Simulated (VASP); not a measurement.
Here is a VASP 6.6.1 calculation.

INCAR

```
SYSTEM = RaSi2
PREC     = Accurate       ! precision mode
ENCUT    = 500            ! plane-wave cutoff, eV
EDIFF    = 1E-6           ! SCF threshold, eV
ISMEAR   = 0              ! smearing method
SIGMA    = 0.05           ! smearing width, eV
LREAL    = .FALSE.        ! projectors in reciprocal space
LASPH    = .TRUE.         ! aspherical terms in the spheres
NELM     = 120            ! most SCF steps
ALGO     = Normal         ! electronic algorithm
ISIF     = 2              ! what is computed and relaxed
LWAVE    = .FALSE.        ! write WAVECAR
LCHARG   = .FALSE.        ! write CHGCAR
GGA      = PS             ! functional
NBANDS   = 16             ! bands
GGA_COMPAT= .FALSE.
```

Contents of KPOINTS:

```
regular mesh
0
G
  4 4 4
  0 0 0
```

The input POSCAR:

```
RaSi2
1.0
    4.1909703921      0.0000000000      0.0000000000
   -2.0954851961      3.6294868261      0.0000000000
    0.0000000000      0.0000000000      5.1527228746
Ra Si
1 2
Direct
    0.0000000000      0.0000000000      0.0000000000
    0.3333333333      0.6666666667      0.5000000000
    0.6666666667      0.3333333333      0.5000000000
```

Potentials or basis: VASP PAW PBE potentials, release 64 (Ra_sv, Si).

Run with:

```bash
$ cat potpaw_PBE.64/Ra_sv/POTCAR potpaw_PBE.64/Si/POTCAR > POTCAR
$ mpirun -np 1 vasp_std > vasp.out
```

Estimate the band gap on the k mesh.

zero (bands 9 and 10 overlap by 0.81 eV).

Predict the pressure.

-0.4 GPa.

Stress tensor (GPa, compression positive):
```
-0.42  0.00  0.00
 0.00 -0.42  0.00
 0.00  0.00 -0.34
```

Caveat: the k points lie up to 0.43 Å⁻¹ apart, too coarse for converged energies and pressures of a metal; the PAW data sets were made with another functional, which shifts forces and pressure a little; spin-orbit coupling is left out, which moves the levels of the heavy elements.

Cost: the PBEsol single point behind this (3 atoms in its input) took 9.1 s (wall time) on one MPI rank of Intel Xeon Platinum 8559C (Emerald Rapids). The host was shared with other jobs, which can slow a run.
